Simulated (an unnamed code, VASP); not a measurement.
# TlCl in VASP and in the unnamed code

```
Tl Cl
1.0
     3.76923    0.00000    0.00000
     0.00000    3.76923    0.00000
     0.00000    0.00000    3.76923
Tl Cl
1 1
Direct
  0.00000 0.00000 0.00000
  0.50000 0.50000 0.50000
```

Alike in both runs: functional PBEsol; k mesh 12 × 12 × 12; occupations fermi-dirac, width 0.1 eV; no spin polarisation.

The unnamed code relaxed the structure, and its values are those at the end. VASP's run is a single point on that final structure, the one shown.

|  | VASP | unnamed code |
| --- | --- | --- |
| version | VASP 6.6.1 | unnamed code |
| potentials or method | VASP PAW PBE potentials, release 64 (Tl_d, Cl) | PAW with the unnamed code's default frozen-core files, scalar-relativistic |
| plane-wave cutoff (eV) | 500 | 420 |
| valence electrons in the cell | 20 | 20 |

|  | VASP | unnamed code | unnamed code less VASP |
| --- | --- | --- | --- |
| pressure (GPa) | -0.1 | 0.0 | +0.07 |

VASP's potentials were made for PBE, not for PBEsol. The functional is the same, so the differences come from potentials, cutoffs and numerics.

Spin-orbit coupling is off throughout.

Run times:

- unnamed code: 13 s of wall time on 1 thread of an Arm Neoverse V2, started by `dft run input.yaml --threads 1 --pin off --max-ram 3072MiB --backend cpu --events-out ev --progress --plain --runs-dir out`.

Each run was timed once on a shared host, so it is rough. The unnamed code's time covers its whole relaxation, of 5 steps. The unnamed code was a development build.
